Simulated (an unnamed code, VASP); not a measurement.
## Mo: VASP beside the unnamed code

Contents of INCAR:

```
SYSTEM = Mo
ALGO     = Fast           ! electronic algorithm
EDIFF    = 1E-6           ! SCF threshold, eV
ENCUT    = 520            ! plane-wave cutoff, eV
GGA      = PS             ! functional
ISIF     = 2              ! what is computed and relaxed
ISMEAR   = 0              ! smearing method
LASPH    = .TRUE.         ! aspherical terms in the spheres
LCHARG   = .FALSE.        ! write CHGCAR
LREAL    = .FALSE.        ! projectors in reciprocal space
LWAVE    = .FALSE.        ! write WAVECAR
NBANDS   = 13             ! bands
NELM     = 60             ! most SCF steps
PREC     = Accurate       ! precision mode
SIGMA    = 0.15           ! smearing width, eV
```

KPOINTS

```
k-points
0
G
  26 26 26
  0 0 0
```

The input POSCAR:

```
Mo
1.0
   -1.5255370914      1.5255370914      1.4864207557
    1.5255370914     -1.5255370914      1.4864207557
    1.5255370914      1.5255370914     -1.4864207557
Mo
1
Direct
    0.0000000000      0.0000000000      0.0000000000
```

Input for the unnamed code:

```yaml
crystal:
  lattice:
    - [-1.5255370914, 1.5255370914, 1.4864207557]
    - [1.5255370914, -1.5255370914, 1.4864207557]
    - [1.5255370914, 1.5255370914, -1.4864207557]
  atoms:
    - { symbol: Mo, position: [0.0, 0.0, 0.0] }
basis:
  ecutwfc: 420
kpoints:
  mp_grid: { grid: [26, 26, 26] }
hamiltonian:
  xc: pbesol
scf:
  occupations: { method: gaussian, width: 0.15 }
output:
  forces: true
  stress: true
  eigenvalues: true
```

Change from the starting cell: strain -0.025 along x and y, -0.050 along z, atoms carried along.

Alike in both runs: task single point; functional PBEsol; k mesh 26 × 26 × 26; occupations gaussian, width 0.15 eV; no spin polarisation.

|  | VASP | unnamed code |
| --- | --- | --- |
| version | VASP 6.6.1 | unnamed code |
| potentials or method | VASP PAW PBE potentials, release 64 (Mo_sv) | scalar-relativistic, plane waves, PAW |
| plane-wave cutoff (eV) | 520 | 420 |
| valence electrons in the cell | 14 | 14 |

|  | VASP | unnamed code | unnamed code less VASP |
| --- | --- | --- | --- |
| gap on the k mesh at the Fermi level (eV) | none | none | - |
| pressure (GPa) | 36.3 | 35.4 | -0.91 |
| traceless stress, the component that is largest in VASP (GPa) | 7.21 | 7.22 | +0.003 |

VASP's potentials were made for PBE, not for PBEsol. A gap of «none» marks a metal or a gap that the smearing closes. Both programs put the cell under a high pressure, so it lies far from rest at this level.

Time and hardware:

- unnamed code: 6 s of wall time on 2 threads of an Arm Neoverse V1, started by `dft run input.yaml --threads 2 --pin off --max-ram 5120MiB --backend cpu --events-out ev --progress --plain --runs-dir out`.

Each time is that of a single run on a host shared with other jobs, which can slow it. A time includes anything else that the run computed. The unnamed code was a development build.
